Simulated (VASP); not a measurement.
Runs of VASP 6.6.1 on HfC3. The structure is that of space group Pm-3m (No. 221), or close to it. The cells are those of the table. 

```csv
task,cell,k mesh,gap on the mesh (eV),pressure (GPa)
single point,"a = 3.766 Å, 4 atoms",6 × 6 × 6,none,61.6
relaxation of cell and atoms,"relaxed from a = 3.766 Å, 4 atoms",4 × 4 × 4,none,0.2
single point,"a = 4.336 Å, 4 atoms",10 × 10 × 10,none,0.8
single point,"a = 4.355 Å, 4 atoms",4 × 4 × 4,none,(a)
```

Alike in all rows: level PBE; potentials or basis VASP PAW PBE potentials, release 64 (Hf_pv, C); no spin polarisation; cutoff (eV) 600; smearing gaussian 0.1 eV.

Task: Estimate the missing entries.

Result: (a) 0.7.

Caveats: some runs use coarse meshes; spin-orbit coupling is left out, which moves the levels of the heavy elements; the cell stands under pressure (at least some runs).

A k mesh can miss the band edges, and the runs leave out spin-orbit coupling on Hf.

A gap of «none» marks levels without a gap at the run's occupations.

Wall-clock times with 4 atoms in the input: PBE single point (3 runs), 20 to 95 s each; PBE cell relaxation, 56 s. They ran on one MPI rank of Intel Xeon (Emerald Rapids) or Intel Xeon 8481C. Launch command: `mpirun -np 1 vasp_std > vasp.out`. Each time covers all that its run computed. The hosts were shared with other jobs.
